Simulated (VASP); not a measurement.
# Tc (Im-3m) in VASP: further runs

The runs below take Tc through single point, with PBE, LDA, PBE+D3(BJ).

Everything below comes from runs of VASP 6.6.1. Logs are shortened: lines on timing, memory, paths and dates and some standing lists are left out, and cuts for length are marked.

## (1) The cell of the first run

Symmetry: Im-3m, No. 229, cubic system. The conventional cell has a = 3.080 Å, b = 3.080 Å, c = 3.080 Å, α = 90.00°, β = 90.00°, γ = 90.00°. Within 3.5 Å of Tc (site symmetry m-3m) lie 14 Tc at 2.67 to 3.08 Å.

This isn't the form of Tc at room conditions, which is hcp.

## (2) Single point, PBE, non-collinear spin, zero start, spin-orbit coupling

INCAR

```
SYSTEM = Tc
PREC = Accurate
ENCUT = 520
EDIFF = 1E-6
ISMEAR = 0
SIGMA = 0.05
LREAL = .FALSE.
LASPH = .TRUE.
NELM = 150
ALGO = Fast
ISIF = 2
LWAVE = .FALSE.
LCHARG = .FALSE.
MAGMOM = 0 0 0
LORBIT = 11
LSORBIT = .TRUE.
GGA_COMPAT = .FALSE.
LORBMOM = .TRUE.
LMAXMIX = 4
GGA = PE
NBANDS = 24
```

KPOINTS

```
regular mesh
0
G
  20 20 20
  0 0 0
```

POSCAR

```
Tc
1.0
   -1.5401792770      1.5401792770      1.5401792770
    1.5401792770     -1.5401792770      1.5401792770
    1.5401792770      1.5401792770     -1.5401792770
Tc
1
Direct
    0.0000000000      0.0000000000      0.0000000000
```

Potentials or basis: VASP PAW PBE potentials, release 64 (Tc_pv).

Run with:

```sh
> cat potpaw_PBE.64/Tc_pv/POTCAR > POTCAR
> mpirun -np 1 vasp_ncl > vasp.out
```

OUTCAR:

```text
SYSTEM = Tc
   PREC = Accurate
   ENCUT = 520
   EDIFF = 1E-6
   ISMEAR = 0
   LREAL = .FALSE.
   LASPH = .TRUE.
   NELM = 150
   ISIF = 2
   LORBIT = 11
   LSORBIT = .TRUE.
   GGA = PE

 ion  position               nearest neighbor table
   1  0.000  0.000  0.000-

  LATTYP: Found a body centered cubic cell.
 ALAT       =     3.0803585540

  Lattice vectors:

 A1 = (  -1.5401792770,   1.5401792770,   1.5401792770)
 A2 = (   1.5401792770,  -1.5401792770,   1.5401792770)
 A3 = (   1.5401792770,   1.5401792770,  -1.5401792770)

Analysis of symmetry for initial positions (statically):
=====================================================================
 Subroutine PRICEL returns:
 Original cell was already a primitive cell.

 Routine SETGRP: Setting up the symmetry group for a
 body centered cubic supercell.

 Subroutine GETGRP returns: Found 48 space group operations
 (whereof 48 operations were pure point group operations)
 out of a pool of 48 trial point group operations.

The static configuration has the point symmetry O_h .

Analysis of symmetry for dynamics (positions and initial velocities):
=====================================================================
 Subroutine PRICEL returns:
 Original cell was already a primitive cell.

 Routine SETGRP: Setting up the symmetry group for a
 body centered cubic supercell.

 Subroutine GETGRP returns: Found 48 space group operations
 (whereof 48 operations were pure point group operations)
 out of a pool of 48 trial point group operations.

The dynamic configuration has the point symmetry O_h .

Analysis of structural, dynamic, and magnetic symmetry:
=====================================================================
 Subroutine PRICEL returns:
 Original cell was already a primitive cell.

 Routine SETGRP: Setting up the symmetry group for a
 body centered cubic supercell.

 Subroutine GETGRP returns: Found 48 space group operations
 (whereof 48 operations were pure point group operations)
 out of a pool of 48 trial point group operations.

The overall configuration has the point symmetry O_h .

 Subroutine INISYM returns: Found 48 space group operations
 (whereof 48 operations are pure point group operations),
 and found     1 'primitive' translations

----------------------------------------------------------------------------------------

                                     Primitive cell

  volume of cell :      14.6142

  direct lattice vectors                    reciprocal lattice vectors
    -1.540179277  1.540179277  1.540179277     0.000000000  0.324637532  0.324637532
     1.540179277 -1.540179277  1.540179277     0.324637532  0.000000000  0.324637532
     1.540179277  1.540179277 -1.540179277     0.324637532  0.324637532  0.000000000

  length of vectors
     2.667668761  2.667668761  2.667668761     0.459106801  0.459106801  0.459106801

  position of ions in fractional coordinates (direct lattice)
     0.000000000  0.000000000  0.000000000

  ion indices of the primitive-cell ions
   primitive index   ion index
                 1           1

----------------------------------------------------------------------------------------

 KPOINTS: regular mesh

Automatic generation of k-mesh.
 Grid dimensions read from file:
 generate k-points for:   20   20   20

 Generating k-lattice:

  Cartesian coordinates                     Fractional coordinates (reciprocal lattice)
     0.000000000  0.016231877  0.016231877     0.050000000  0.000000000  0.000000000
     0.016231877  0.000000000  0.016231877     0.000000000  0.050000000  0.000000000
     0.016231877  0.016231877  0.000000000     0.000000000  0.000000000  0.050000000

  Length of vectors
     0.022955340  0.022955340  0.022955340

  Shift w.r.t. Gamma in fractional coordinates (k-lattice)
     0.000000000  0.000000000  0.000000000

 Subroutine IBZKPT returns following result:
 ===========================================

[... 43 lines left out ...]
   LSORBIT =      T    spin-orbit coupling
   LASPH  =      T    aspherical Exc in radial PAW
   ENCUT  =  520.0 eV  38.22 Ry    6.18 a.u.   4.96  4.96  4.96*2*pi/ulx,y,z
   NELM   =    150;   NELMIN=  2; NELMDL= -5     # of ELM steps
   EDIFF  = 0.1E-05   stopping-criterion for ELM
   LREAL  =      F    real-space projection
   EDIFFG = 0.1E-04   stopping-criterion for IOM
   NSW    =      0    number of steps for IOM
   IBRION =     -1    ionic relax: 0-MD 1-quasi-New 2-CG
   NFREE  =      0    steps in history (QN), initial steepest desc. (CG)
   ISIF   =      2    stress and relaxation
   ISYM   =      2    0-nonsym 1-usesym 2-fastsym
   POTIM  = 0.5000    time-step for ionic-motion
   TEBEG  =    0.0;   TEEND  =   0.0 temperature during run
   PSTRESS=    0.0 pullay stress
   NELECT =      13.0000    total number of electrons
   NUPDOWN=      -1.0000    fix difference up-down
   EMIN   =  10.00;   EMAX   =-10.00  energy-range for DOS
   EFERMI =   0.00;   METHOD = LEGACY
   ISMEAR =     0;   SIGMA  =   0.05  broadening in eV -4-tet -1-fermi 0-gaus
   EFERMI_NEDOS =   21; number of points for ismear=-14 and -15
   IALGO  =     68    algorithm
   IMIX   =      4    mixing-type and parameters
     AMIX     =   0.40;   BMIX     =  1.00
     AMIX_MAG =   1.60;   BMIX_MAG =  1.00
  volume/ion in A,a.u.               =      14.61        98.62
  Fermi-wavevector in a.u.,A,eV,Ry     =   1.574459  2.975296 33.727768  2.478921
  Thomas-Fermi vector in A             =   2.675590
   LORBIT       =     11    0 simple, 1 ext, 2 COOP (PROOUT), +10 PAW based schemes
   GGA     = PE    functional components
   LHFCALC =     F    Hartree Fock is set to
   AEXX    =    0.0000 exact exchange contribution
   IVDW    =     0    specifies the selected vdW correction
   LEPSILON=     F    determine dielectric tensor
   LRPA    =     F    only Hartree local field effects (RPA)
 RMM-DIIS sequential band-by-band and
 Gauss-broadening in eV      SIGMA  =   0.05
  energy-cutoff  :      520.00
  volume of cell :       14.61
 maximum number of plane-waves:       840
   NGX =  9   NGY =  9   NGZ =  9

 number of electron      13.0000000 magnetization       0.0000000      0.0000000      0.0000000

 number of electron      13.0000002 magnetization      -0.0000000     -0.0000000     -0.0000000

 number of electron      13.0000002 magnetization       0.0000000      0.0000000     -0.0000000

 number of electron      13.0000002 magnetization      -0.0000000     -0.0000000      0.0000000

 Free energy of the ion-electron system (eV)
  ---------------------------------------------------
  ext. energy  EPLUGINS =         0.00000000
  ---------------------------------------------------
  free energy    TOTEN  =       -10.19916017 eV

  energy without entropy =      -10.19741774  energy(sigma->0) =      -10.19828895

 E-fermi :  12.9285     XC(G=0): -13.6824

 val. band max:       12.9149347016   @ k =  -0.4000   0.5000   0.2000
 cond. band min:      12.9338593907   @ k =   0.2500   0.0500   0.0000
 fundamental gap:      0.0189246891
 Fermi energy:        12.9284543450

 k-point     1 :       0.0000    0.0000    0.0000
  band No.  band energies     occupation
      1     -27.8946      1.00000
      2     -27.8946      1.00000
      3     -24.9654      1.00000
      4     -24.9654      1.00000
      5     -24.9654      1.00000
      6     -24.9654      1.00000
[... 637 lines left out ...]
     23      33.0316      0.00000
     24      33.0491      0.00000

 [... further k-points ...]
[... 5 lines left out ...]
  --------------------------------------------------------------------------------------
  -------------------------------------------------------------------------------------
  Total       -0.0513915     -0.0513915     -0.0513915      0.0000000      0.0000000     -0.0000000
  in kB       -5.6341462     -5.6341462     -5.6341462      0.0000000      0.0000000     -0.0000000
  external PRESSURE =      -5.6341462 kB  Pullay stress =       0.0000000 kB

 VOLUME and BASIS-vectors are now :
 -----------------------------------------------------------------------------
  energy-cutoff  :      520.00
  volume of cell :       14.61
      direct lattice vectors                 reciprocal lattice vectors
    -1.540179277  1.540179277  1.540179277     0.000000000  0.324637532  0.324637532
     1.540179277 -1.540179277  1.540179277     0.324637532  0.000000000  0.324637532
     1.540179277  1.540179277 -1.540179277     0.324637532  0.324637532  0.000000000

 POSITION                                       TOTAL-FORCE (eV/Angst)
 -----------------------------------------------------------------------------------
      0.00000      0.00000      0.00000         0.000000      0.000000      0.000000
 -----------------------------------------------------------------------------------
    total drift:                                0.000000     -0.000000      0.000000

  FREE ENERGIE OF THE ION-ELECTRON SYSTEM (eV)
  ---------------------------------------------------
  free  energy   TOTEN  =       -10.1991601667 eV

  energy  without entropy=      -10.1974177376  energy(sigma->0) =      -10.19828895

 orbital moment (x)

 # of ion     p       d       tot
 ----------------------------------------
  1         0.000  -0.000  -0.000
 ----------------------------------------
            0.000  -0.000  -0.000

 orbital moment (y)

 # of ion     p       d       tot
 ----------------------------------------
  1         0.000   0.000   0.000
 ----------------------------------------
            0.000   0.000   0.000

 orbital moment (z)

 # of ion     p       d       tot
 ----------------------------------------
  1         0.000  -0.000  -0.000
 ----------------------------------------
            0.000  -0.000  -0.000

 Spin-Orbit-Coupling matrix elements

 Ion:    1  E_soc:     -0.1920827
 l=   1
     0.0000000    -0.0258809    -0.0258809
    -0.0258809     0.0000000    -0.0258809
    -0.0258809    -0.0258809     0.0000000
 l=   2
     0.0000000    -0.0011223     0.0000000    -0.0011223    -0.0050105
    -0.0011223     0.0000000    -0.0037579    -0.0011223    -0.0012526
     0.0000000    -0.0037579     0.0000000    -0.0037579     0.0000000
    -0.0011223    -0.0011223    -0.0037579     0.0000000    -0.0012526
    -0.0050105    -0.0012526     0.0000000    -0.0012526     0.0000000
 l=   3
     0.0000000     0.0000000     0.0000000     0.0000000     0.0000000     0.0000000     0.0000000
     0.0000000     0.0000000     0.0000000     0.0000000     0.0000000     0.0000000     0.0000000
     0.0000000     0.0000000     0.0000000     0.0000000     0.0000000     0.0000000     0.0000000
     0.0000000     0.0000000     0.0000000     0.0000000     0.0000000     0.0000000     0.0000000
     0.0000000     0.0000000     0.0000000     0.0000000     0.0000000     0.0000000     0.0000000
     0.0000000     0.0000000     0.0000000     0.0000000     0.0000000     0.0000000     0.0000000
     0.0000000     0.0000000     0.0000000     0.0000000     0.0000000     0.0000000     0.0000000

 total charge

# of ion       s       p       d       tot
------------------------------------------
    1        0.461   6.496   5.058  12.015

 magnetization (x)

# of ion       s       p       d       tot
------------------------------------------
    1       -0.000  -0.000   0.000  -0.000

 magnetization (y)

# of ion       s       p       d       tot
------------------------------------------
    1       -0.000  -0.000   0.000  -0.000

 magnetization (z)

# of ion       s       p       d       tot
------------------------------------------
    1        0.000  -0.000   0.000   0.000
```

Run time: 2.2 min. Hardware: 1 thread of Intel Xeon Platinum 8488C (Sapphire Rapids), shared host; peak memory 0.25 GiB.

What came out:

```
Free energy                                           : -10.1992 eV
Pressure                                              : -0.6 GPa
Net moment                                            : 0.00 μB per cell
Valence electrons inside the program's atomic spheres : Tc 12.02
```

Moments on the atoms (μB; x, y, z):
```
Tc  0.00 0.00 0.00
```

(Part 1 of 2 ends here.)
